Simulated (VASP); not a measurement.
The system is Gd.

```
Gd
1.0
    -1.95327    1.95327    1.95327
     1.95327   -1.95327    1.95327
     1.95327    1.95327   -1.95327
Gd
1
Direct
  0.00000 0.00000 0.00000
```

This isn't the form of Gd at room conditions, which is hcp.

Base run:

- Program: VASP 6.6.1
- Functional: PBE
- Potentials or basis: VASP PAW PBE potentials, release 64 (Gd)
- Cutoff: 520 eV
- k mesh: 14 × 14 × 14
- Occupations: fermi-dirac, width 0.1 eV
- Spin: collinear spin, ferromagnetic start
- Starting moments: [7.0] μB

Its results: pressure 3.9 GPa; net moment 7.58 μB per cell; site moments Gd +7.00 μB.

Problem. The run is repeated on the same cell with these changes: further incar settings from ALGO = Normal; EDIFF = 1e-06; NBANDS = 19 to ALGO = Normal; EDIFF = 1e-07; NBANDS = 19. What comes out?

Solution. Pressure 4.4 GPa; net moment 7.58 μB per cell; site moments Gd +7.00 μB.

Caveats: the cell stands under pressure.

Timing: of two timed runs behind this (PBE single point), the shorter took 4 min of wall time and the longer 5.8 min, on one MPI rank of AMD EPYC 7R13 (Zen 3). Launch command: `mpirun -np 1 vasp_std > vasp.out`. The hosts were shared, so the times are rough.
